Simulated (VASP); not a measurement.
Si3B5, 8 atoms in the cell. Symmetry: P4/mmm, No. 123, tetragonal system. The conventional cell has a = 2.611 Å, b = 2.611 Å, c = 11.957 Å, α = 90.00°, β = 90.00°, γ = 90.00°. Within 2.7 Å of Si (site symmetry 4mm) lie 5 B at 2.04 to 2.21 Å and 5 Si at 2.43 to 2.61 Å. Within 2.8 Å of Si (site symmetry 4/mmm) lie 2 B at 2.09 Å and 4 Si at 2.61 Å. B (site symmetry 4mm) has 8 B at 1.95 to 2.61 Å and 1 Si at 2.09 Å within 2.7 Å. Within 2.9 Å of B (site symmetry 4/mmm) lie 8 Si at 2.21 Å and 4 B at 2.61 Å. Within 2.7 Å of B (site symmetry 4mm) lie 8 B at 1.95 to 2.61 Å and 1 Si at 2.04 Å. The cell was generated, and may not be a known phase.

| Property | Result |
| --- | --- |
| Program | VASP 6.6.1 |
| Task | single point |
| Functional | PBE |
| Potentials or basis | VASP PAW PBE potentials, release 64 (Si, B) |
| Cutoff | 500 eV |
| k mesh | 5 × 5 × 2 |
| Occupations | gaussian, width 0.2 eV |
| Spin | no spin polarisation |
| Dipole correction | no |
| Further INCAR settings | ALGO = Normal; EDIFF = 1e-06; NBANDS = 24 |

Potentials or basis: VASP PAW PBE potentials, release 64 (Si, B).

Launch:

```console
$ cat potpaw_PBE.64/Si/POTCAR potpaw_PBE.64/B/POTCAR > POTCAR
$ mpirun -np 1 vasp_std > vasp.out
```

Hardware: 1 thread of Intel Xeon 8481C (shared host).

Task: Estimate the wall time of this run.

Result: Run time: 33 s on 1 thread of Intel Xeon 8481C, with other jobs on the host, peak memory 0.18 GiB. Counts: scf iterations 13, k points 12.
